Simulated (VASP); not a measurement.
# BiSb2O2 (I4/mmm) in VASP: a series of runs

Runs on BiSb2O2. Level: PBE. Tasks: single point.

All numbers are computed with VASP 6.6.1; they aren't measurements. Logs are shortened: lines on timing, memory, paths and dates and some standing lists are left out, and cuts for length are marked.

## Step 1: The cell of the first run

Symmetry: I4/mmm, No. 139, tetragonal system. Conventional cell: a = 4.322 Å, b = 4.322 Å, c = 10.528 Å, α = 90.00°, β = 90.00°, γ = 90.00°. Within 3.5 Å of Sb (site symmetry -4m2) lie 4 O at 2.56 Å and 4 Sb at 3.06 Å and 4 Bi at 3.41 Å. Bi (site symmetry 4/mmm) has 10 O at 3.31 to 4.00 Å and 8 Sb at 3.41 Å and 4 Bi at 4.32 Å within 4.4 Å. O (site symmetry 4mm) has 1 O at 2.52 Å and 4 Sb at 2.56 Å and 4 Bi at 3.31 Å within 3.4 Å.

The cell was generated, and may not be a known phase.

## Step 2: Single point, PBE

Contents of INCAR:

```
PREC = Accurate
ENCUT = 520
EDIFF = 1E-6
ISMEAR = 0
SIGMA = 0.1
LREAL = F
LASPH = T
NELM = 80
ALGO = Normal
ISIF = 2
LWAVE = F
LCHARG = T
GGA = PE
LELF = T
LVHAR = T
NBANDS = 26
```

Contents of KPOINTS:

```
Automatic mesh
0
Gamma
  6 6 6
```

Contents of POSCAR:

```
BiSb2O2
1.0
   -2.1610078800      2.1610078800      5.2639825700
    2.1610078800     -2.1610078800      5.2639825700
    2.1610078800      2.1610078800     -5.2639825700
Sb Bi O
2 1 2
Direct
    0.2500000000      0.7500000000      0.5000000000
    0.7500000000      0.2500000000      0.5000000000
    0.0000000000      0.0000000000      0.0000000000
    0.3801606000      0.3801606000      0.0000000000
    0.6198394000      0.6198394000      0.0000000000
```

Potentials or basis: VASP PAW PBE potentials, release 64 (Sb, Bi_d, O).

Run with:

```
$ cat potpaw_PBE.64/Sb/POTCAR potpaw_PBE.64/Bi_d/POTCAR potpaw_PBE.64/O/POTCAR > POTCAR
$ mpirun -np 1 vasp_std > vasp.out
```

OUTCAR:

```text
PREC = Accurate
   ENCUT = 520
   EDIFF = 1E-6
   ISMEAR = 0
   LREAL = F
   LASPH = T
   NELM = 80
   ISIF = 2
   GGA = PE

 ion  position               nearest neighbor table
   1  0.250  0.750  0.500-   5 2.56   5 2.56   4 2.56   4 2.56   2 3.06   2 3.06   2 3.06   2 3.06
                             3 3.41   3 3.41   3 3.41   3 3.41
   2  0.750  0.250  0.500-   5 2.56   5 2.56   4 2.56   4 2.56   1 3.06   1 3.06   1 3.06   1 3.06
                             3 3.41   3 3.41   3 3.41   3 3.41
   3  0.000  0.000  0.000-   1 3.41   2 3.41   1 3.41   2 3.41   2 3.41   1 3.41   2 3.41   1 3.41

   4  0.380  0.380  0.000-   1 2.56   2 2.56   1 2.56   2 2.56
   5  0.620  0.620  0.000-   1 2.56   2 2.56   1 2.56   2 2.56

  LATTYP: Found a body centered tetragonal cell.
 ALAT       =     4.3220157600
 C/A-ratio  =     2.4358923532

  Lattice vectors:

 A1 = (  -2.1610078800,   2.1610078800,   5.2639825700)
 A2 = (   2.1610078800,  -2.1610078800,   5.2639825700)
 A3 = (   2.1610078800,   2.1610078800,  -5.2639825700)

Analysis of symmetry for initial positions (statically):
=====================================================================
 Subroutine PRICEL returns:
 Original cell was already a primitive cell.

 Routine SETGRP: Setting up the symmetry group for a
 body centered tetragonal supercell.

 Subroutine GETGRP returns: Found 16 space group operations
 (whereof 16 operations were pure point group operations)
 out of a pool of 16 trial point group operations.

The static configuration has the point symmetry D_4h.

Analysis of symmetry for dynamics (positions and initial velocities):
=====================================================================
 Subroutine PRICEL returns:
 Original cell was already a primitive cell.

 Routine SETGRP: Setting up the symmetry group for a
 body centered tetragonal supercell.

 Subroutine GETGRP returns: Found 16 space group operations
 (whereof 16 operations were pure point group operations)
 out of a pool of 16 trial point group operations.

The dynamic configuration has the point symmetry D_4h.

 Subroutine INISYM returns: Found 16 space group operations
 (whereof 16 operations are pure point group operations),
 and found     1 'primitive' translations

----------------------------------------------------------------------------------------

                                     Primitive cell

  volume of cell :      98.3302

  direct lattice vectors                    reciprocal lattice vectors
    -2.161007880  2.161007880  5.263982570     0.000000000  0.231373520  0.094985117
     2.161007880 -2.161007880  5.263982570     0.231373520  0.000000000  0.094985117
     2.161007880  2.161007880 -5.263982570     0.231373520  0.231373520  0.000000000

  length of vectors
     6.086823688  6.086823688  6.086823688     0.250111731  0.250111731  0.327211570

  position of ions in fractional coordinates (direct lattice)
     0.250000000  0.750000000  0.500000000
     0.750000000  0.250000000  0.500000000
     0.000000000  0.000000000  0.000000000
     0.380160600  0.380160600  0.000000000
     0.619839400  0.619839400  0.000000000

  ion indices of the primitive-cell ions
   primitive index   ion index
                 1           1
                 2           2
                 3           3
                 4           4
                 5           5

----------------------------------------------------------------------------------------

 KPOINTS: Automatic mesh

Automatic generation of k-mesh.
 Grid dimensions read from file:
 generate k-points for:    6    6    6

 Generating k-lattice:

  Cartesian coordinates                     Fractional coordinates (reciprocal lattice)
     0.000000000  0.038562253  0.015830853     0.166666667 -0.000000000  0.000000000
     0.038562253  0.000000000  0.015830853    -0.000000000  0.166666667  0.000000000
     0.038562253  0.038562253  0.000000000     0.000000000  0.000000000  0.166666667

  Length of vectors
     0.041685289  0.041685289  0.054535262

  Shift w.r.t. Gamma in fractional coordinates (k-lattice)
     0.000000000  0.000000000  0.000000000

 Subroutine IBZKPT returns following result:
 ===========================================

 Found     30 irreducible k-points:

 Following reciprocal coordinates:
            Coordinates               Weight
  0.000000  0.000000  0.000000      1.000000
  0.166667  0.000000  0.000000      8.000000
  0.333333  0.000000  0.000000      8.000000
  0.500000  0.000000  0.000000      4.000000
  0.166667  0.166667 -0.000000      8.000000
  0.333333  0.166667 -0.000000     16.000000
[... 16 lines left out ...]
 -0.333333 -0.333333  0.166667      8.000000
 -0.166667 -0.333333  0.166667      8.000000
 [... further k-points ...]
   k-points           NKPTS =     30   k-points in BZ     NKDIM =     30   number of bands    NBANDS=     26
   number of dos      NEDOS =    301   number of ions     NIONS =      5
   total plane-waves  NPLWV = 110592
   dimension x,y,z NGX =    48 NGY =   48 NGZ =   48
   dimension x,y,z NGXF=    96 NGYF=   96 NGZF=   96
   ions per type =               2   1   2
   NGX,Y,Z   is equivalent  to a cutoff of  13.11, 13.11, 13.11 a.u.
   NGXF,Y,Z  is equivalent  to a cutoff of  26.22, 26.22, 26.22 a.u.
 SYSTEM =  unknown system
   PREC   = accura    normal or accurate (medium, high low for compatibility)
   ISTART =      0    job   : 0-new  1-cont  2-samecut
   ICHARG =      2    charge: 1-file 2-atom 10-const
   ISPIN  =      1    spin polarized calculation?
   LNONCOLLINEAR =      F non collinear calculations
   LSORBIT =      F    spin-orbit coupling
   LASPH  =      T    aspherical Exc in radial PAW
   ENCUT  =  520.0 eV  38.22 Ry    6.18 a.u.  11.32 11.32 11.32*2*pi/ulx,y,z
   NELM   =     80;   NELMIN=  2; NELMDL= -5     # of ELM steps
   EDIFF  = 0.1E-05   stopping-criterion for ELM
   LREAL  =      F    real-space projection
   EDIFFG = 0.1E-04   stopping-criterion for IOM
   NSW    =      0    number of steps for IOM
   IBRION =     -1    ionic relax: 0-MD 1-quasi-New 2-CG
   NFREE  =      0    steps in history (QN), initial steepest desc. (CG)
   ISIF   =      2    stress and relaxation
   ISYM   =      2    0-nonsym 1-usesym 2-fastsym
   POTIM  = 0.5000    time-step for ionic-motion
   TEBEG  =    0.0;   TEEND  =   0.0 temperature during run
   PSTRESS=    0.0 pullay stress
   NELECT =      37.0000    total number of electrons
   NUPDOWN=      -1.0000    fix difference up-down
   EMIN   =  10.00;   EMAX   =-10.00  energy-range for DOS
   EFERMI =   0.00;   METHOD = LEGACY
   ISMEAR =     0;   SIGMA  =   0.10  broadening in eV -4-tet -1-fermi 0-gaus
   EFERMI_NEDOS =   21; number of points for ismear=-14 and -15
   IALGO  =     38    algorithm
   IMIX   =      4    mixing-type and parameters
     AMIX     =   0.40;   BMIX     =  1.00
     AMIX_MAG =   1.60;   BMIX_MAG =  1.00
  volume/ion in A,a.u.               =      19.67       132.71
  Fermi-wavevector in a.u.,A,eV,Ry     =   1.181897  2.233462 19.005719  1.396881
  Thomas-Fermi vector in A             =   2.318162
   LORBIT       =      0    0 simple, 1 ext, 2 COOP (PROOUT), +10 PAW based schemes
   GGA     = PE    functional components
   LHFCALC =     F    Hartree Fock is set to
   AEXX    =    0.0000 exact exchange contribution
   IVDW    =     0    specifies the selected vdW correction
   LEPSILON=     F    determine dielectric tensor
   LRPA    =     F    only Hartree local field effects (RPA)
 non-spin polarized calculation
 Gauss-broadening in eV      SIGMA  =   0.10
  energy-cutoff  :      520.00
  volume of cell :       98.33
 maximum number of plane-waves:      2670
 NGX is ok and might be reduce to    48

 number of electron      36.9999999 magnetization

 Free energy of the ion-electron system (eV)
  ---------------------------------------------------
  ext. energy  EPLUGINS =         0.00000000
  ---------------------------------------------------
  free energy    TOTEN  =       -20.86668504 eV

  energy without entropy =      -20.84395050  energy(sigma->0) =      -20.85531777

 E-fermi :   7.5951     XC(G=0): -10.4957

 val. band max:        7.5759732838   @ k =   0.5000   0.5000   0.0000
 cond. band min:       7.6079405680   @ k =   0.3333   0.3333   0.1667
 fundamental gap:      0.0319672841
 Fermi energy:         7.5951261173

 k-point     1 :       0.0000    0.0000    0.0000
  band No.  band energies     occupation
      1     -15.4132      2.00000
      2     -15.3802      2.00000
      3     -15.3421      2.00000
      4     -15.3421      2.00000
      5     -15.3208      2.00000
      6     -10.4130      2.00000
[... 18 lines left out ...]
     25      13.2113      0.00000
     26      13.9504      0.00000

 k-point     2 :       0.1667    0.0000    0.0000
  band No.  band energies     occupation
      1     -15.4105      2.00000
      2     -15.3812      2.00000
      3     -15.3439      2.00000
      4     -15.3419      2.00000
      5     -15.3197      2.00000
      6     -10.3360      2.00000
[... 18 lines left out ...]
     25      12.6236      0.00000
     26      14.5313      0.00000

 k-point     3 :       0.3333    0.0000    0.0000
  band No.  band energies     occupation
      1     -15.4052      2.00000
      2     -15.3830      2.00000
      3     -15.3473      2.00000
      4     -15.3415      2.00000
      5     -15.3171      2.00000
      6     -10.1530      2.00000
[... 18 lines left out ...]
     25      12.0862      0.00000
     26      14.8235      0.00000

 k-point     4 :       0.5000    0.0000    0.0000
  band No.  band energies     occupation
      1     -15.4026      2.00000
      2     -15.3839      2.00000
      3     -15.3490      2.00000
      4     -15.3413      2.00000
      5     -15.3158      2.00000
      6     -10.0299      2.00000
[... 18 lines left out ...]
     25      11.9713      0.00000
     26      14.7397      0.00000

 k-point     5 :       0.1667    0.1667   -0.0000
  band No.  band energies     occupation
      1     -15.4078      2.00000
      2     -15.3822      2.00000
      3     -15.3436      2.00000
      4     -15.3434      2.00000
      5     -15.3184      2.00000
      6     -10.2420      2.00000
[... 18 lines left out ...]
     25      12.7772      0.00000
     26      14.4984      0.00000

 k-point     6 :       0.3333    0.1667   -0.0000
  band No.  band energies     occupation
      1     -15.4023      2.00000
      2     -15.3844      2.00000
      3     -15.3469      2.00000
      4     -15.3430      2.00000
      5     -15.3161      2.00000
      6     -10.0687      2.00000
[... 427 lines left out ...]
 k-point    21 :      -0.3333    0.5000    0.1667
  band No.  band energies     occupation
      1     -15.4024      2.00000
      2     -15.3844      2.00000
      3     -15.3468      2.00000
      4     -15.3428      2.00000
      5     -15.3159      2.00000
      6      -9.9603      2.00000
[... 18 lines left out ...]
     25      12.2240      0.00000
     26      15.1012      0.00000

 k-point    22 :      -0.1667    0.5000    0.1667
  band No.  band energies     occupation
      1     -15.4053      2.00000
      2     -15.3830      2.00000
      3     -15.3471      2.00000
      4     -15.3413      2.00000
      5     -15.3168      2.00000
      6     -10.0489      2.00000
[... 18 lines left out ...]
     25      11.9432      0.00000
     26      14.6803      0.00000

 k-point    23 :      -0.3333   -0.3333    0.1667
  band No.  band energies     occupation
      1     -15.4078      2.00000
      2     -15.3822      2.00000
      3     -15.3436      2.00000
      4     -15.3429      2.00000
      5     -15.3180      2.00000
      6     -10.1111      2.00000
[... 18 lines left out ...]
     25      12.3876      0.00000
     26      14.0885      0.00000

 k-point    24 :      -0.1667   -0.3333    0.1667
  band No.  band energies     occupation
      1     -15.4106      2.00000
      2     -15.3812      2.00000
      3     -15.3436      2.00000
      4     -15.3416      2.00000
      5     -15.3192      2.00000
      6     -10.2384      2.00000
[... 18 lines left out ...]
     25      12.5413      0.00000
     26      13.9734      0.00000

 [... further k-points ...]

------------------------ aborting loop because EDIFF is reached ----------------------------------------

  FORCE on cell =-STRESS in cart. coord.  units (eV):
  Direction    XX          YY          ZZ          XY          YZ          ZX
  --------------------------------------------------------------------------------------
  -------------------------------------------------------------------------------------
  Total        2.2988487      2.2988487     -3.1091567      0.0000000      0.0000000      0.0000000
  in kB       37.4570725     37.4570725    -50.6601024      0.0000000      0.0000000      0.0000000
  external PRESSURE =       8.0846809 kB  Pullay stress =       0.0000000 kB

 VOLUME and BASIS-vectors are now :
 -----------------------------------------------------------------------------
  energy-cutoff  :      520.00
  volume of cell :       98.33
      direct lattice vectors                 reciprocal lattice vectors
    -2.161007880  2.161007880  5.263982570     0.000000000  0.231373520  0.094985117
     2.161007880 -2.161007880  5.263982570     0.231373520  0.000000000  0.094985117
     2.161007880  2.161007880 -5.263982570     0.231373520  0.231373520  0.000000000

 POSITION                                       TOTAL-FORCE (eV/Angst)
 -----------------------------------------------------------------------------------
      2.16101     -0.00000      2.63199        -0.000000     -0.000000      0.000000
     -0.00000      2.16101      2.63199        -0.000000     -0.000000      0.000000
      0.00000      0.00000      0.00000        -0.000000     -0.000000      0.000000
      0.00000      0.00000      4.00232         0.000000      0.000000     -1.840397
      0.00000      0.00000      6.52565         0.000000      0.000000      1.840397
 -----------------------------------------------------------------------------------
    total drift:                               -0.000000     -0.000000     -0.000000

  FREE ENERGIE OF THE ION-ELECTRON SYSTEM (eV)
  ---------------------------------------------------
  free  energy   TOTEN  =       -20.8666850355 eV

  energy  without entropy=      -20.8439505047  energy(sigma->0) =      -20.85531777
```

It took 2.6 min on 1 thread of Intel Xeon Platinum 8488C (Sapphire Rapids), shared host; peak memory 0.36 GiB.

Results:

* Free energy: -20.8667 eV
* Pressure: 0.8 GPa
* Largest force: 1.840 eV/Å
* Band gap on the k mesh: zero (an odd number of electrons rules out a gap without spin polarisation)

Forces on the atoms (eV/Å):
```
Sb   0.000  0.000  0.000
Sb   0.000  0.000  0.000
Bi   0.000  0.000  0.000
O    0.000  0.000 -1.840
O    0.000  0.000  1.840
```

Caveat: the stress differs along the axes, from -5 to 4 GPa; spin-orbit coupling is left out, which moves the levels of the heavy elements; an odd number of electrons without spin polarisation forces a metal; a magnetic or distorted state may lie lower.

## Step 3: Single point, PBE

This run uses another cell than the first one, of 22.46 Å³/atom.

Contents of INCAR:

```
ALGO = Normal
EDIFF = 1E-6
ENCUT = 520
GGA = PE
ISIF = 2
ISMEAR = 0
LASPH = True
LCHARG = False
LREAL = False
LWAVE = False
NBANDS = 26
NELM = 80
PREC = Accurate
SIGMA = 0.1
```

Contents of KPOINTS:

```
k-points
0
Gamma
  12 12 12
```

Contents of POSCAR:

```
BiSb2O2
1.0
   -2.4146123383      2.4146123383      4.8161913533
    2.4146123383     -2.4146123383      4.8161913533
    2.4146123383      2.4146123383     -4.8161913533
Sb Bi O
2 1 2
Direct
    0.2500000000      0.7500000000      0.5000000000
    0.7500000000      0.2500000000      0.5000000000
    0.0000000000      0.0000000000      0.0000000000
    0.2628889105      0.2628889105      0.0000000000
    0.7371110895      0.7371110895      0.0000000000
```

Potentials or basis: VASP PAW PBE potentials, release 64 (Sb, Bi_d, O).

Run with:

```
$ cat potpaw_PBE.64/Sb/POTCAR potpaw_PBE.64/Bi_d/POTCAR potpaw_PBE.64/O/POTCAR > POTCAR
$ mpirun -np 1 vasp_std > vasp.out
```

Wall time 11 min (1 thread of Intel Xeon Platinum 8488C (Sapphire Rapids), shared host); peak memory 0.64 GiB.

It converged, with:

- Free energy: -23.4224 eV
- Pressure: -0.5 GPa
- Largest force: 0.007 eV/Å
- Band gap on the k mesh: zero (an odd number of electrons rules out a gap without spin polarisation)

Forces in eV/Å, atoms in the order of the input:
```
Sb   0.000  0.000  0.000
Sb   0.000  0.000  0.000
Bi   0.000  0.000  0.000
O    0.000  0.000 -0.007
O    0.000  0.000  0.007
```

Stress tensor (GPa, compression positive):
```
-0.65  0.00  0.00
 0.00 -0.65  0.00
 0.00  0.00 -0.10
```

Levels at points of the mesh, in eV from the Fermi level:
| k point | band 15 | band 16 | band 17 | band 18 | band 19 | band 20 | band 21 | band 22 |
| --- | --- | --- | --- | --- | --- | --- | --- | --- |
| (0.00, 0.00, 0.00) | -4.94 | -3.19 | -0.60 | -0.60 | -0.59 | 0.12 | 3.33 | 3.33 |
| (0.50, 0.00, 0.00) | -2.73 | -2.45 | -1.92 | -0.57 | -0.16 | 0.31 | 1.33 | 2.45 |
| (0.50, 0.50, 0.00) | -3.15 | -1.82 | -1.30 | -1.28 | -0.85 | -0.84 | 0.29 | 2.77 |
| (0.50, 0.50, 0.50) | -4.18 | -3.40 | -0.04 | -0.03 | -0.03 | 0.58 | 2.64 | 4.59 |

Caveat: spin-orbit coupling is left out, which moves the levels of the heavy elements; an odd number of electrons without spin polarisation forces a metal; a magnetic or distorted state may lie lower.

The gap in the log of VASP goes by the Fermi energy; the results here count the filled bands.